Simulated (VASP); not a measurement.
# Na2GaCl3 (P-4m2) in VASP: notebook

The runs below take Na2GaCl3 through relaxation of cell and atoms, single point, with PBE.

Program: VASP 6.6.1. These are calculated values, not measurements. Logs are shortened: lines on timing, memory, paths and dates and some standing lists are left out, and cuts for length are marked.

### 1 The cell of the first run

It takes space group P-4m2 (No. 115, tetragonal). The conventional cell has a = 4.024 Å, b = 4.024 Å, c = 8.878 Å, α = 90.00°, β = 90.00°, γ = 90.00°. Within 4.1 Å of Na (site symmetry 2mm) lie 7 Cl at 3.05 to 3.16 Å and 2 Ga at 3.07 Å and 4 Na at 4.02 Å. Within 3.7 Å of Ga (site symmetry -4m2) lie 4 Cl at 2.85 Å and 4 Na at 3.07 Å. Cl (site symmetry 2mm) has 5 Na at 3.05 to 3.16 Å and 10 Cl at 3.52 to 4.02 Å and 2 Ga at 3.96 Å within 4.1 Å. Within 3.7 Å of Cl (site symmetry -4m2) lie 4 Ga at 2.85 Å and 4 Na at 3.07 Å.

The cell was generated, and may not be a known phase.

### 2 Relaxation of cell and atoms, PBE

File INCAR:

```
SYSTEM = Na2GaCl3
  ALGO = Normal
  EDIFF = 1E-7
  EDIFFG = -0.08
  ENCUT = 500
  GGA = PE
  GGA_COMPAT = .False.
  IBRION = 2
  ISIF = 3
  ISMEAR = 0
  LASPH = .True.
  LCHARG = .False.
  LREAL = .False.
  LWAVE = .False.
  NELM = 120
  NELMIN = 4
  NSW = 36
  PREC = Accurate
  SIGMA = 0.15
```

File KPOINTS:

```
k-points
0
Gamma
  3 3 2
  0 0 0
```

File POSCAR:

```
Na2GaCl3
1.0
    4.0241912700      0.0000000000      0.0000000000
    0.0000000000      4.0241912700      0.0000000000
    0.0000000000      0.0000000000      8.8777495500
Na Ga Cl
2 1 3
Direct
    0.5000000000      0.0000000000      0.7391930200
    0.0000000000      0.5000000000      0.2608069800
    0.5000000000      0.5000000000      0.0000000000
    0.5000000000      0.0000000000      0.3837740100
    0.0000000000      0.5000000000      0.6162259900
    0.0000000000      0.0000000000      0.0000000000
```

Potentials or basis: VASP PAW PBE potentials, release 64 (Na_pv, Ga_d, Cl).

On the command line:

```console
> cat potpaw_PBE.64/Na_pv/POTCAR potpaw_PBE.64/Ga_d/POTCAR potpaw_PBE.64/Cl/POTCAR > POTCAR
> mpirun -np 1 vasp_std > vasp.out
```

OUTCAR:

```text
SYSTEM = Na2GaCl3
   EDIFF = 1E-7
   EDIFFG = -0.08
   ENCUT = 500
   GGA = PE
   IBRION = 2
   ISIF = 3
   ISMEAR = 0
   LASPH = .True.
   LREAL = .False.
   NELM = 120
   NELMIN = 4
   NSW = 36
   PREC = Accurate

 ion  position               nearest neighbor table
   1  0.500  0.000  0.739-
   2  0.000  0.500  0.261-
   3  0.500  0.500  0.000-
   4  0.500  0.000  0.384-
   5  0.000  0.500  0.616-
   6  0.000  0.000  0.000-

  LATTYP: Found a simple tetragonal cell.
 ALAT       =     4.0241912700
 C/A-ratio  =     2.2060953256

  Lattice vectors:

 A1 = (   4.0241912700,   0.0000000000,   0.0000000000)
 A2 = (   0.0000000000,   4.0241912700,   0.0000000000)
 A3 = (   0.0000000000,   0.0000000000,   8.8777495500)

Analysis of symmetry for initial positions (statically):
=====================================================================
 Subroutine PRICEL returns:
 Original cell was already a primitive cell.

 Routine SETGRP: Setting up the symmetry group for a
 simple tetragonal supercell.

 Subroutine GETGRP returns: Found  8 space group operations
 (whereof  8 operations were pure point group operations)
 out of a pool of 16 trial point group operations.

The static configuration has the point symmetry D_2d.

Analysis of symmetry for dynamics (positions and initial velocities):
=====================================================================
 Subroutine PRICEL returns:
 Original cell was already a primitive cell.

 Routine SETGRP: Setting up the symmetry group for a
 simple tetragonal supercell.

 Subroutine GETGRP returns: Found  8 space group operations
 (whereof  8 operations were pure point group operations)
 out of a pool of 16 trial point group operations.

The dynamic configuration has the point symmetry D_2d.

 Subroutine INISYM returns: Found  8 space group operations
 (whereof  8 operations are pure point group operations),
 and found     1 'primitive' translations

----------------------------------------------------------------------------------------

                                     Primitive cell

  volume of cell :     143.7673

[... 75 lines left out ...]
   ENCUT  =  500.0 eV  36.75 Ry    6.06 a.u.   7.34  7.34 16.19*2*pi/ulx,y,z
   NELM   =    120;   NELMIN=  4; NELMDL= -5     # of ELM steps
   EDIFF  = 0.1E-06   stopping-criterion for ELM
   LREAL  =      F    real-space projection
   EDIFFG = -.8E-01   stopping-criterion for IOM
   NSW    =     36    number of steps for IOM
   IBRION =      2    ionic relax: 0-MD 1-quasi-New 2-CG
   NFREE  =      1    steps in history (QN), initial steepest desc. (CG)
   ISIF   =      3    stress and relaxation
   ISYM   =      2    0-nonsym 1-usesym 2-fastsym
   POTIM  = 0.5000    time-step for ionic-motion
   TEBEG  =    0.0;   TEEND  =   0.0 temperature during run
   PSTRESS=    0.0 pullay stress
   NELECT =      48.0000    total number of electrons
   NUPDOWN=      -1.0000    fix difference up-down
   EMIN   =  10.00;   EMAX   =-10.00  energy-range for DOS
   EFERMI =   0.00;   METHOD = LEGACY
   ISMEAR =     0;   SIGMA  =   0.15  broadening in eV -4-tet -1-fermi 0-gaus
   EFERMI_NEDOS =   21; number of points for ismear=-14 and -15
   IALGO  =     38    algorithm
   IMIX   =      4    mixing-type and parameters
     AMIX     =   0.40;   BMIX     =  1.00
     AMIX_MAG =   1.60;   BMIX_MAG =  1.00
  volume/ion in A,a.u.               =      23.96       161.70
  Fermi-wavevector in a.u.,A,eV,Ry     =   1.135713  2.146186 17.549388  1.289844
  Thomas-Fermi vector in A             =   2.272418
   LORBIT       =      0    0 simple, 1 ext, 2 COOP (PROOUT), +10 PAW based schemes
   GGA     = PE    functional components
   LHFCALC =     F    Hartree Fock is set to
   AEXX    =    0.0000 exact exchange contribution
   IVDW    =     0    specifies the selected vdW correction
   LEPSILON=     F    determine dielectric tensor
   LRPA    =     F    only Hartree local field effects (RPA)
 conjugate gradient relaxation of ions
 non-spin polarized calculation
 Gauss-broadening in eV      SIGMA  =   0.15
  energy-cutoff  :      500.00
  volume of cell :      143.77
 maximum number of plane-waves:      3688
 NGX is ok and might be reduce to    30

--------------------------------------- Ionic step        1  -------------------------------------------

 number of electron      47.9999990 magnetization

 Free energy of the ion-electron system (eV)
  ---------------------------------------------------
  ext. energy  EPLUGINS =         0.00000000
  ---------------------------------------------------
  free energy    TOTEN  =       -17.44508383 eV

  energy without entropy =      -17.44508383  energy(sigma->0) =      -17.44508383

------------------------ aborting loop because EDIFF is reached ----------------------------------------

  FORCE on cell =-STRESS in cart. coord.  units (eV):
  Direction    XX          YY          ZZ          XY          YZ          ZX
  --------------------------------------------------------------------------------------
  -------------------------------------------------------------------------------------
  Total        0.2959224      0.2959224     -1.2657348      0.0000000     -0.0000000      0.0000000
  in kB        3.2978303      3.2978303    -14.1056522      0.0000000     -0.0000000      0.0000000
  external PRESSURE =      -2.5033305 kB  Pullay stress =       0.0000000 kB
[... 101 lines left out ...]
  FREE ENERGIE OF THE ION-ELECTRON SYSTEM (eV)
  ---------------------------------------------------
  free  energy   TOTEN  =       -18.6829749155 eV

  energy  without entropy=      -18.6829749154  energy(sigma->0) =      -18.68297492

[... ionic steps 4 to 9 ...]

--------------------------------------- Ionic step       10  -------------------------------------------

 number of electron      47.9999978 magnetization

------------------------ aborting loop because EDIFF is reached ----------------------------------------
[... 75 lines left out ...]
--------------------------------------- Ionic step       12  -------------------------------------------

 number of electron      47.9999977 magnetization

 Free energy of the ion-electron system (eV)
  ---------------------------------------------------
  ext. energy  EPLUGINS =         0.00000000
  ---------------------------------------------------
  free energy    TOTEN  =       -19.18548577 eV

  energy without entropy =      -19.18548577  energy(sigma->0) =      -19.18548577

 E-fermi :   1.2542     XC(G=0):  -8.0171

 val. band max:        0.5387607084   @ k =   0.3333   0.0000   0.0000
 cond. band min:       3.5031498488   @ k =   0.3333   0.0000   0.0000
 fundamental gap:      2.9643891404
 Fermi energy:         1.2542411091

 k-point     1 :       0.0000    0.0000    0.0000
  band No.  band energies     occupation
      1     -21.9745      2.00000
      2     -21.9641      2.00000
      3     -21.9356      2.00000
      4     -21.9356      2.00000
      5     -21.9275      2.00000
      6     -21.9275      2.00000
[... 208 lines left out ...]
  FREE ENERGIE OF THE ION-ELECTRON SYSTEM (eV)
  ---------------------------------------------------
  free  energy   TOTEN  =       -19.1854857662 eV

  energy  without entropy=      -19.1854857662  energy(sigma->0) =      -19.18548577

 reached required accuracy - stopping structural energy minimisation
```

CONTCAR:

```text
Na2GaCl3
   1.00000000000000
     4.0048338742185541    0.0000000000000000   -0.0000000000000000
     0.0000000000000000    4.0048338742185541    0.0000000000000000
     0.0000000000000000   -0.0000000000000000    9.5599404969947201
  Na              Ga              Cl
     2     1     3
Direct
     0.5000000000000000    0.0000000000000000    0.6422442734182908
     0.0000000000000000    0.5000000000000000    0.3577557265817094
     0.5000000000000000    0.5000000000000000    1.0000000000000000
     0.5000000000000000    0.0000000000000000    0.3505569358153388
     0.0000000000000000    0.5000000000000000    0.6494430641846614
     0.0000000000000000    0.0000000000000000    1.0000000000000000

  0.00000000E+00  0.00000000E+00  0.00000000E+00
  0.00000000E+00  0.00000000E+00  0.00000000E+00
  0.00000000E+00  0.00000000E+00  0.00000000E+00
  0.00000000E+00  0.00000000E+00  0.00000000E+00
  0.00000000E+00  0.00000000E+00  0.00000000E+00
  0.00000000E+00  0.00000000E+00  0.00000000E+00
```

Run time: 4.4 min. Hardware: 1 thread of Intel Xeon 8481C, shared host; peak memory 0.25 GiB.

What came out:

| Quantity | Value |
| --- | --- |
| Free energy | -19.1855 eV |
| Relaxed volume | 25.55 Å³/atom |
| Relaxed cell | a = 4.005 Å, b = 4.005 Å, c = 9.560 Å, α = 90.00°, β = 90.00°, γ = 90.00° |
| Space group after relaxing (to 0.1 Å) | P-4m2 (No. 115) |
| Energy gained by relaxing | 290.1 meV/atom |
| Ionic steps | 12 |
| Pressure after relaxing | 0.3 GPa |
| Largest force after relaxing | 0.051 eV/Å |
| Band gap on the k mesh | 2.96 eV |

Forces in eV/Å, atoms in the order of the input:
```
Na   0.000  0.000 -0.036
Na   0.000  0.000  0.036
Ga   0.000  0.000  0.000
Cl   0.000  0.000 -0.051
Cl   0.000  0.000  0.051
Cl   0.000  0.000  0.000
```

The path:
```
step  energy change (eV)  largest force (eV/Å)  pressure (GPa)  volume (Å³)
   1              0.0000                1.5910           -0.25       143.77
   2             -0.4221                1.3801           -0.28       142.98
   3             -1.2379                0.7781            0.03       140.55
   4             -1.0541                1.1420            1.80       135.35
   5             -1.4376                0.3799            0.53       138.42
   6             -1.4389                0.3412            0.59       138.22
   7             -1.5368                0.2787            0.25       141.62
   8             -1.6715                0.2407           -0.09       150.41
   9             -1.6838                0.2689           -0.09       153.24
  10             -1.6848                0.2780           -0.08       154.07
  11             -1.7151                0.1931           -0.02       153.83
  12             -1.7404                0.0513            0.28       153.33
```

Final structure:
```
Na Ga Cl
1.0
     4.00483    0.00000    0.00000
     0.00000    4.00483    0.00000
     0.00000    0.00000    9.55994
Na Ga Cl
2 1 3
Direct
  0.50000 0.00000 0.64224
  0.00000 0.50000 0.35776
  0.50000 0.50000 0.00000
  0.50000 0.00000 0.35056
  0.00000 0.50000 0.64944
  0.00000 0.00000 0.00000
```

Levels at points of the mesh, in eV from the valence-band top:
```
           k point  band 20  band 21  band 22  band 23  band 24  band 25  band 26  band 27  band 28
(0.00, 0.00, 0.00)    -1.74    -1.74    -1.47    -1.47    -1.28     3.46     4.02     6.01     7.17
(0.00, 0.00, 0.50)    -1.76    -1.76    -1.49    -1.46    -1.46     3.04     5.14     5.39     6.86
```

Caveat: the k points lie up to 0.52 Å⁻¹ apart in the final cell; the relaxation stopped at a loose force limit of 0.08 eV/Å, so its end isn't a converged minimum.

### 3 Single point, PBE

This run uses another cell than the first one, of 26.99 Å³/atom.

File INCAR:

```
  PREC = Accurate
  ENCUT = 500
  EDIFF = 1E-6
  ISMEAR = 0
  SIGMA = 0.15
  LREAL = F
  LASPH = T
  NELM = 120
  ALGO = Normal
  ISIF = 2
  LWAVE = F
  LCHARG = F
  GGA = PE
  NBANDS = 33
  GGA_COMPAT = F
```

File KPOINTS:

```
Automatic mesh
0
Gamma
  3 3 2
```

File POSCAR:

```
Na2GaCl3
1.0
    4.0059696599      0.0000000000      0.0000000000
    0.0000000000      4.0059696599      0.0000000000
    0.0000000000      0.0000000000     10.0928807030
Na Ga Cl
2 1 3
Direct
    0.5000000000      0.0000000000      0.6323091176
    0.0000000000      0.5000000000      0.3676908824
    0.5000000000      0.5000000000      0.0000000000
    0.5000000000      0.0000000000      0.3543044805
    0.0000000000      0.5000000000      0.6456955195
    0.0000000000      0.0000000000      0.0000000000
```

Potentials or basis: VASP PAW PBE potentials, release 64 (Na_pv, Ga_d, Cl).

On the command line:

```console
> cat potpaw_PBE.64/Na_pv/POTCAR potpaw_PBE.64/Ga_d/POTCAR potpaw_PBE.64/Cl/POTCAR > POTCAR
> mpirun -np 1 vasp_std > vasp.out
```

It used 50 s of CPU time on 1 thread of Intel Xeon 8481C, on a shared host.

The run converged. Its results:

```
Free energy            : -19.2138 eV
Pressure               : 0.0 GPa
Largest force          : 0.009 eV/Å
Band gap on the k mesh : 2.96 eV
```

Forces in eV/Å, atoms in the order of the input:
```
Na   0.000  0.000  0.000
Na   0.000  0.000  0.000
Ga   0.000  0.000  0.000
Cl   0.000  0.000  0.009
Cl   0.000  0.000 -0.009
Cl   0.000  0.000  0.000
```

Stress tensor (GPa, compression positive):
```
-0.01  0.00  0.00
 0.00 -0.01  0.00
 0.00  0.00  0.12
```

Levels at points of the mesh, in eV from the valence-band top:
| k point | band 20 | band 21 | band 22 | band 23 | band 24 | band 25 | band 26 | band 27 | band 28 | band 29 |
| --- | --- | --- | --- | --- | --- | --- | --- | --- | --- | --- |
| (0.00, 0.00, 0.00) | -1.81 | -1.81 | -1.56 | -1.56 | -1.46 | 3.43 | 3.78 | 5.82 | 7.07 | 7.14 |
| (0.00, 0.00, 0.50) | -1.82 | -1.82 | -1.64 | -1.55 | -1.55 | 3.01 | 4.93 | 5.04 | 6.92 | 7.17 |

Caveat: the k points lie up to 0.52 Å⁻¹ apart.
